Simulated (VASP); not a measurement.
# GaN (F-43m) in VASP: further runs

GaN is run at these levels: LDA; tasks: vibrations by perturbation theory.

All numbers are computed with VASP 6.6.1; they aren't measurements. Logs are shortened: lines on timing, memory, paths and dates and some standing lists are left out, and cuts for length are marked.

## 1. The cell of the first run

The structure is cubic, space group F-43m (No. 216). The conventional cell has a = 4.408 Å, b = 4.408 Å, c = 4.408 Å, α = 90.00°, β = 90.00°, γ = 90.00°. Ga (site symmetry -43m) has 4 N at 1.91 Å within 2.5 Å. N (site symmetry -43m) has 4 Ga at 1.91 Å within 2.5 Å.

## 2. Vibrations by perturbation theory, LDA

File INCAR:

```
ALGO = Normal ; EDIFF = 1E-8
ENCUT = 520 ; GGA = CA
IBRION = 8 ; ISIF = 2
ISMEAR = 0 ; LASPH = True
LCHARG = False ; LEPSILON = True
LREAL = False ; LWAVE = False
NBANDS = 16 ; NELM = 80
NSW = 1 ; PREC = Accurate
SIGMA = 0.01
```

File KPOINTS:

```
k-points
0
Gamma
  10 10 10
```

File POSCAR:

```
GaN
1.0
    0.0000000000      2.2038783766      2.2038783766
    2.2038783766      0.0000000000      2.2038783766
    2.2038783766      2.2038783766      0.0000000000
Ga N
1 1
Direct
    0.0000000000      0.0000000000      0.0000000000
    0.7500000000      0.7500000000      0.7500000000
```

Potentials or basis: VASP PAW LDA potentials, release 64 (Ga_d, N).

Command:

```bash
$ cat potpaw_LDA.64/Ga_d/POTCAR potpaw_LDA.64/N/POTCAR > POTCAR
$ mpirun -np 1 vasp_std > vasp.out
```

OUTCAR:

```text
EDIFF = 1E-8
   ENCUT = 520
   GGA = CA
   IBRION = 8
   ISIF = 2
   ISMEAR = 0
   LASPH = True
   LEPSILON = True
   LREAL = False
   NELM = 80
   NSW = 1
   PREC = Accurate

 ion  position               nearest neighbor table
   1  0.000  0.000  0.000-   2 1.91   2 1.91   2 1.91   2 1.91
   2  0.750  0.750  0.750-   1 1.91   1 1.91   1 1.91   1 1.91

  LATTYP: Found a face centered cubic cell.
 ALAT       =     4.4077567532

  Lattice vectors:

 A1 = (   0.0000000000,   2.2038783766,   2.2038783766)
 A2 = (   2.2038783766,   0.0000000000,   2.2038783766)
 A3 = (   2.2038783766,   2.2038783766,   0.0000000000)

Analysis of symmetry for initial positions (statically):
=====================================================================
 Subroutine PRICEL returns:
 Original cell was already a primitive cell.

 Routine SETGRP: Setting up the symmetry group for a
 face centered cubic supercell.

 Subroutine GETGRP returns: Found 24 space group operations
 (whereof 24 operations were pure point group operations)
 out of a pool of 48 trial point group operations.

The static configuration has the point symmetry T_d .

Analysis of symmetry for dynamics (positions and initial velocities):
=====================================================================
 Subroutine PRICEL returns:
 Original cell was already a primitive cell.

 Routine SETGRP: Setting up the symmetry group for a
 face centered cubic supercell.

 Subroutine GETGRP returns: Found 24 space group operations
 (whereof 24 operations were pure point group operations)
 out of a pool of 48 trial point group operations.

The dynamic configuration has the point symmetry T_d .

 Subroutine INISYM returns: Found 24 space group operations
 (whereof 24 operations are pure point group operations),
 and found     1 'primitive' translations

----------------------------------------------------------------------------------------

                                     Primitive cell

  volume of cell :      21.4088

  direct lattice vectors                    reciprocal lattice vectors
     0.000000000  2.203878377  2.203878377    -0.226872774  0.226872774  0.226872774
     2.203878377  0.000000000  2.203878377     0.226872774 -0.226872774  0.226872774
     2.203878377  2.203878377  0.000000000     0.226872774  0.226872774 -0.226872774

  length of vectors
     3.116754690  3.116754690  3.116754690     0.392955171  0.392955171  0.392955171

  position of ions in fractional coordinates (direct lattice)
     0.000000000  0.000000000  0.000000000
     0.750000000  0.750000000  0.750000000

  ion indices of the primitive-cell ions
   primitive index   ion index
                 1           1
                 2           2

----------------------------------------------------------------------------------------

 KPOINTS: k-points

Automatic generation of k-mesh.
 Grid dimensions read from file:
 generate k-points for:   10   10   10

 Generating k-lattice:

  Cartesian coordinates                     Fractional coordinates (reciprocal lattice)
    -0.022687277  0.022687277  0.022687277     0.100000000  0.000000000  0.000000000
     0.022687277 -0.022687277  0.022687277     0.000000000  0.100000000  0.000000000
[... 604 lines left out ...]
  ---------------------------------------------------
  free energy    TOTEN  =        -0.28523447 eV

  energy without entropy =       -0.28523447

------------------------ aborting loop because EDIFF is reached ----------------------------------------

--------------------------------------- Ionic step        2  -------------------------------------------

------------------------ aborting loop because EDIFF is reached ----------------------------------------

--------------------------------------- Ionic step        3  -------------------------------------------

------------------------ aborting loop because EDIFF is reached ----------------------------------------

 PIEZOELECTRIC TENSOR FIELD DIRECTION 3  (e Angst)
 -----------------------------------------------------------------------------
    -0.00150  1.34677  0.00000           ( -0.00001  0.11085  0.00000)
     1.34677 -0.00150  0.00000           (  0.11085 -0.00001  0.00000)
     0.00000  0.00000  0.00189           (  0.00000  0.00000 -0.00000)

 PIEZOELECTRIC TENSOR FIELD DIRECTION 3  (C/m^2)
 -----------------------------------------------------------------------------
    -0.00112  1.00789  0.00000
     1.00789 -0.00112  0.00000
     0.00000  0.00000  0.00142

--------------------------------------- Ionic step        4  -------------------------------------------

------------------------ aborting loop because EDIFF is reached ----------------------------------------

[... ionic steps 5 to 6 ...]

--------------------------------------- Ionic step        7  -------------------------------------------

 Free energy of the ion-electron system (eV)
  ---------------------------------------------------
  ---------------------------------------------------
  free energy    TOTEN  =        -0.23027913 eV

  energy without entropy =       -0.23027913

------------------------ aborting loop because EDIFF is reached ----------------------------------------

 INTERNAL STRAIN TENSOR  FOR ION    2  DIRECTION 1   (eV/Angst):
 -----------------------------------------------------------------------------
     0.00250  0.00000  0.00000
     0.00000 -0.00460 11.37737
     0.00000 11.37737 -0.00460

 MACROSCOPIC STATIC DIELECTRIC TENSOR (including local field effects in DFT)
 ------------------------------------------------------
           5.578918     0.000000     0.000000
          -0.000000     5.578918     0.000000
           0.000000     0.000000     5.578918
 ------------------------------------------------------

 PIEZOELECTRIC TENSOR (including local field effects)  for field in x, y, z        (e  Angst)
          XX          YY          ZZ          XY          YZ          ZX
  --------------------------------------------------------------------------------
  x     0.00000     0.00000     0.00000     0.00000     1.34880     0.00000
  y     0.00000    -0.00000    -0.00000     0.00000     0.00000     1.34880
  z    -0.00000     0.00000    -0.00000     1.34880     0.00000     0.00000

 PIEZOELECTRIC TENSOR (including local field effects)  for field in x, y, z        (C/m^2)
          XX          YY          ZZ          XY          YZ          ZX
  --------------------------------------------------------------------------------
  x     0.00000     0.00000     0.00000     0.00000     1.00941     0.00000
  y     0.00000    -0.00000    -0.00000     0.00000     0.00000     1.00941
  z    -0.00000     0.00000    -0.00000     1.00941     0.00000     0.00000

 BORN EFFECTIVE CHARGES (including local field effects) (in |e|, cummulative output)
 ---------------------------------------------------------------------------------
 ion    1
    1     2.60991     0.00000     0.00000
    2     0.00000     2.60991     0.00000
    3     0.00000    -0.00000     2.60991
 ion    2
    1    -2.60991     0.00000     0.00000
    2     0.00000    -2.60991     0.00000
    3     0.00000     0.00000    -2.60991

 INTERNAL STRAIN TENSOR FOR ION    2 for displacements in x,y,z  (eV/Angst):
          X           Y           Z          XY          YZ          ZX
  --------------------------------------------------------------------------------
  x     0.00000    -0.00000    -0.00000     0.00000    11.37737     0.00000
  y     0.00000    -0.00000     0.00000     0.00000     0.00000    11.37737
  z    -0.00000    -0.00000     0.00000    11.37737     0.00000     0.00000

 SECOND DERIVATIVES (NOT SYMMETRIZED)
 ------------------------------------
               1X          1Y          1Z          2X          2Y          2Z
  1X   -14.682505    0.000000    0.000000   14.682505    0.000000    0.000000
  1Y     0.000000  -14.682505    0.000000    0.000000   14.682505    0.000000
  1Z     0.000000    0.000000  -14.682505    0.000000    0.000000   14.682505
  2X    14.667174    0.000000    0.000000  -14.667174    0.000000    0.000000
  2Y     0.000000   14.667174    0.000000    0.000000  -14.667174    0.000000
  2Z     0.000000    0.000000   14.667174    0.000000    0.000000  -14.667174

 Eigenvectors and eigenvalues of the dynamical matrix
 ----------------------------------------------------

   1 f  =   17.535548 THz   110.179096 2PiTHz  584.922914 cm-1    72.521166 meV
             X         Y         Z           dx          dy          dz
      0.000000  0.000000  0.000000    -0.409113   -0.000000    0.000000
      3.305818  3.305818  3.305818     0.912484   -0.000000   -0.000000
[... 21 lines left out ...]
   6 f/i=    0.003419 THz     0.021485 2PiTHz    0.114060 cm-1     0.014142 meV
             X         Y         Z           dx          dy          dz
      0.000000  0.000000  0.000000    -0.230039   -0.502903    0.725808
      3.305818  3.305818  3.305818    -0.103138   -0.225477    0.325417

--------------------------------------------------------------------------------------------------------

 MACROSCOPIC STATIC DIELECTRIC TENSOR IONIC CONTRIBUTION
 ------------------------------------------------------
           3.923285     0.000000     0.000000
           0.000000     3.923285     0.000000
           0.000000     0.000000     3.923285
 ------------------------------------------------------

 ELASTIC MODULI CONTR FROM IONIC RELAXATION (kBar)
 Direction    XX          YY          ZZ          XY          YZ          ZX
 --------------------------------------------------------------------------------
 XX          -0.0000     -0.0000     -0.0000      0.0000      0.0000     -0.0000
 YY          -0.0000     -0.0000     -0.0000      0.0000      0.0000     -0.0000
 ZZ          -0.0000     -0.0000     -0.0000      0.0000      0.0000     -0.0000
 XY           0.0000      0.0000      0.0000   -621.8772     -0.0000     -0.0000
 YZ           0.0000      0.0000      0.0000     -0.0000   -621.8772     -0.0000
 ZX          -0.0000     -0.0000     -0.0000     -0.0000     -0.0000   -621.8772
 --------------------------------------------------------------------------------

 PIEZOELECTRIC TENSOR IONIC CONTR  for field in x, y, z        (C/m^2)
          XX          YY          ZZ          XY          YZ          ZX
  --------------------------------------------------------------------------------
  x     0.00000     0.00000     0.00000    -0.00000    -1.46977    -0.00000
  y    -0.00000    -0.00000    -0.00000    -0.00000    -0.00000    -1.46977
  z     0.00000     0.00000     0.00000    -1.46977    -0.00000    -0.00000
```

It took 5.1 min on 1 thread of Intel Xeon Platinum 8259CL at 2.50GHz (Skylake/Cascade Lake), shared host; peak memory 0.25 GiB.

Results:

```yaml
Electronic_dielectric_tensor_diagonal: 5.58
Born_charges_mean_of_the_diagonal: Ga +2.61; N -2.61 e
Highest_phonon_frequency_at_Γ_LO-TO_splitting_left_out: 585 cm⁻¹
```

Phonon frequencies in cm⁻¹ (negative: imaginary):
| q point | frequencies |
| --- | --- |
| (0.000, 0.000, 0.000) | 0 0 0 585 585 585 |

Electronic dielectric tensor:
```
5.58 0.00 0.00
0.00 5.58 0.00
0.00 0.00 5.58
```

Born effective charge tensors (e):
atom 1, Ga
```
2.61 0.00 0.00
0.00 2.61 0.00
0.00 0.00 2.61
```
atom 2, N
```
-2.61  0.00  0.00
 0.00 -2.61  0.00
 0.00  0.00 -2.61
```

Caveat: the cell stands under pressure or tension, which shifts response properties.

## 3. Vibrations by perturbation theory, LDA (10.83 Å³/atom)

This run uses another cell than the first one, of 10.83 Å³/atom.

File INCAR:

```
ALGO = Normal
EDIFF = 1E-8
ENCUT = 520
GGA = CA
IBRION = 8
ISIF = 2
ISMEAR = 0
LASPH = T
LCHARG = T
LEPSILON = T
LREAL = F
LWAVE = F
NELM = 80
NSW = 1
PREC = Accurate
SIGMA = 0.01
```

KPOINTS is that of step 2.

File POSCAR:

```
GaN
1.0
    0.0000000000      2.2127493705      2.2127493705
    2.2127493705      0.0000000000      2.2127493705
    2.2127493705      2.2127493705      0.0000000000
Ga N
1 1
Direct
    0.0000000000      0.0000000000      0.0000000000
    0.7500000000      0.7500000000      0.7500000000
```

Potentials or basis: VASP PAW LDA potentials, release 64 (Ga_d, N).

Command:

```bash
$ cat potpaw_LDA.64/Ga_d/POTCAR potpaw_LDA.64/N/POTCAR > POTCAR
$ mpirun -np 1 vasp_std > vasp.out
```

OUTCAR:

```text
EDIFF = 1E-8
   ENCUT = 520
   GGA = CA
   IBRION = 8
   ISIF = 2
   ISMEAR = 0
   LASPH = T
   LEPSILON = T
   LREAL = F
   NELM = 80
   NSW = 1
   PREC = Accurate

 ion  position               nearest neighbor table
   1  0.000  0.000  0.000-   2 1.92   2 1.92   2 1.92   2 1.92
   2  0.750  0.750  0.750-   1 1.92   1 1.92   1 1.92   1 1.92

  LATTYP: Found a face centered cubic cell.
 ALAT       =     4.4254987410

  Lattice vectors:

 A1 = (   0.0000000000,   2.2127493705,   2.2127493705)
 A2 = (   2.2127493705,   0.0000000000,   2.2127493705)
 A3 = (   2.2127493705,   2.2127493705,   0.0000000000)

Analysis of symmetry for initial positions (statically):
=====================================================================
 Subroutine PRICEL returns:
 Original cell was already a primitive cell.

 Routine SETGRP: Setting up the symmetry group for a
[... 682 lines left out ...]

 SECOND DERIVATIVES (NOT SYMMETRIZED)
 ------------------------------------
               1X          1Y          1Z          2X          2Y          2Z
  1X   -14.169656    0.000000    0.000000   14.169656    0.000000    0.000000
  1Y     0.000000  -14.169656    0.000000    0.000000   14.169656    0.000000
  1Z     0.000000    0.000000  -14.169656    0.000000    0.000000   14.169656
  2X    14.156042    0.000000    0.000000  -14.156042    0.000000    0.000000
  2Y     0.000000   14.156042    0.000000    0.000000  -14.156042    0.000000
  2Z     0.000000    0.000000   14.156042    0.000000    0.000000  -14.156042

 Eigenvectors and eigenvalues of the dynamical matrix
 ----------------------------------------------------

   1 f  =   17.227172 THz   108.241515 2PiTHz  574.636610 cm-1    71.245827 meV
             X         Y         Z           dx          dy          dz
      0.000000  0.000000  0.000000     0.409099    0.000000    0.000000
      3.319124  3.319124  3.319124    -0.912490   -0.000000    0.000000
[... 21 lines left out ...]
   6 f/i=    0.003091 THz     0.019422 2PiTHz    0.103106 cm-1     0.012783 meV
             X         Y         Z           dx          dy          dz
      0.000000  0.000000  0.000000    -0.019844    0.058501   -0.910397
      3.319124  3.319124  3.319124    -0.008897    0.026228   -0.408160

--------------------------------------------------------------------------------------------------------

 MACROSCOPIC STATIC DIELECTRIC TENSOR IONIC CONTRIBUTION
 ------------------------------------------------------
           4.034962     0.000000     0.000000
           0.000000     4.034962    -0.000000
           0.000000    -0.000000     4.034962
 ------------------------------------------------------

 ELASTIC MODULI CONTR FROM IONIC RELAXATION (kBar)
 Direction    XX          YY          ZZ          XY          YZ          ZX
 --------------------------------------------------------------------------------
 XX          -0.0000     -0.0000     -0.0000      0.0000      0.0000      0.0000
 YY          -0.0000     -0.0000     -0.0000      0.0000      0.0000      0.0000
 ZZ          -0.0000     -0.0000     -0.0000     -0.0000      0.0000      0.0000
 XY           0.0000      0.0000     -0.0000   -552.6487     -0.0000      0.0000
 YZ           0.0000      0.0000      0.0000     -0.0000   -552.6487     -0.0000
 ZX           0.0000      0.0000      0.0000      0.0000     -0.0000   -552.6487
 --------------------------------------------------------------------------------

 PIEZOELECTRIC TENSOR IONIC CONTR  for field in x, y, z        (C/m^2)
          XX          YY          ZZ          XY          YZ          ZX
  --------------------------------------------------------------------------------
  x     0.00000     0.00000     0.00000    -0.00000    -1.40513    -0.00000
  y     0.00000     0.00000     0.00000     0.00000    -0.00000    -1.40513
  z     0.00000     0.00000    -0.00000    -1.40513    -0.00000     0.00000
```

Run time: 4.2 min. Hardware: 1 thread of Intel Xeon Platinum 8259CL at 2.50GHz (Skylake/Cascade Lake), shared host; peak memory 0.24 GiB.

Results:

| Property | Result |
| --- | --- |
| Electronic dielectric tensor (diagonal) | 5.64 |
| Born charges (mean of the diagonal) | Ga +2.62; N -2.62 e |
| Highest phonon frequency at Γ, LO-TO splitting left out | 575 cm⁻¹ |

Phonon frequencies in cm⁻¹ (negative: imaginary):
```tsv
q point	frequencies
(0.000, 0.000, 0.000)	0 0 0 575 575 575
```

Electronic dielectric tensor:
```
5.64 0.00 0.00
0.00 5.64 0.00
0.00 0.00 5.64
```

Born effective charge tensors (e):
atom 1, Ga
```
2.62 0.00 0.00
0.00 2.62 0.00
0.00 0.00 2.62
```
atom 2, N
```
-2.62  0.00  0.00
 0.00 -2.62  0.00
 0.00  0.00 -2.62
```

Caveat: the cell stands under pressure or tension, which shifts response properties.
